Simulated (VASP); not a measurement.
## Sc2Ga4S: single point with PBE

Crystal: Sc2Ga4S.

```
CELL_PARAMETERS angstrom
3.99545 0.00000 0.00000
0.00000 3.99545 0.00000
0.00000 0.00000 8.37490
ATOMIC_POSITIONS crystal
Sc 0.50000 0.00000 0.71358
Sc 0.00000 0.50000 0.28642
Ga 0.50000 0.00000 0.22390
Ga 0.00000 0.50000 0.77610
Ga 0.50000 0.50000 0.00000
Ga 0.00000 0.00000 0.00000
S 0.50000 0.50000 0.50000
```

The cell was generated, and may not be a known phase.

```yaml
Program: VASP 6.6.1
Task: single point
Functional: PBE
Potentials_or_basis: VASP PAW PBE potentials, release 64 (Sc_sv, Ga_d, S)
Cutoff: 520 eV
k_mesh: 4 × 4 × 2
Occupations: gaussian, width 0.1 eV
Spin: collinear spin
Starting_moments: "[1.0, 1.0, 0.0, 0.0, 0.0, 0.0, 0.0] μB"
```

The pressure is 0.0 GPa, the largest force is 0.032 eV/Å and the band gap on the k mesh is zero (filled and empty bands overlap). The net moment is 0.00 μB per cell and the valence electrons inside the program's atomic spheres are Sc 9.37; Ga 11.68, 11.64, 11.63 (each value once); S 3.71.

Forces in eV/Å, atoms in the order of the input:
```
Sc   0.000  0.000 -0.005
Sc   0.000  0.000  0.005
Ga   0.000  0.000  0.032
Ga   0.000  0.000 -0.032
Ga   0.000  0.000  0.000
Ga   0.000  0.000  0.000
S    0.000  0.000  0.000
```

Stress tensor (GPa, compression positive):
```
 0.11  0.00  0.00
 0.00  0.11  0.00
 0.00  0.00 -0.10
```

Levels at points of the mesh, in eV from the Fermi level:
Spin up:
```
           k point  band 38  band 39  band 40  band 41  band 42  band 43
(0.00, 0.00, 0.00)    -2.02    -0.92     0.44     0.49     0.88     0.88
(0.50, 0.00, 0.00)    -1.26    -0.85    -0.75     0.57     0.70     0.85
(0.50, 0.50, 0.00)    -2.46    -2.46    -2.32    -0.39     1.64     1.68
(0.00, 0.00, 0.50)    -1.23    -1.19    -0.46     0.87     0.87     1.18
(0.50, 0.00, 0.50)    -0.89    -0.47     0.03     0.26     0.82     1.03
(0.50, 0.50, 0.50)    -2.87    -1.80    -1.80    -0.14     1.24     1.59
```
Spin down:
| k point | band 38 | band 39 | band 40 | band 41 | band 42 | band 43 |
| --- | --- | --- | --- | --- | --- | --- |
| (0.00, 0.00, 0.00) | -2.02 | -0.92 | 0.44 | 0.49 | 0.88 | 0.88 |
| (0.50, 0.00, 0.00) | -1.26 | -0.85 | -0.75 | 0.57 | 0.70 | 0.85 |
| (0.50, 0.50, 0.00) | -2.46 | -2.46 | -2.32 | -0.39 | 1.64 | 1.68 |
| (0.00, 0.00, 0.50) | -1.23 | -1.19 | -0.46 | 0.87 | 0.87 | 1.18 |
| (0.50, 0.00, 0.50) | -0.89 | -0.47 | 0.03 | 0.26 | 0.82 | 1.03 |
| (0.50, 0.50, 0.50) | -2.87 | -1.80 | -1.80 | -0.14 | 1.24 | 1.59 |

Run time: 4.3 min on 1 thread of Intel Xeon 8481C (shared host), peak memory 0.34 GiB.

Caveat: the k points lie up to 0.39 Å⁻¹ apart, too coarse for converged energies and pressures of a metal.
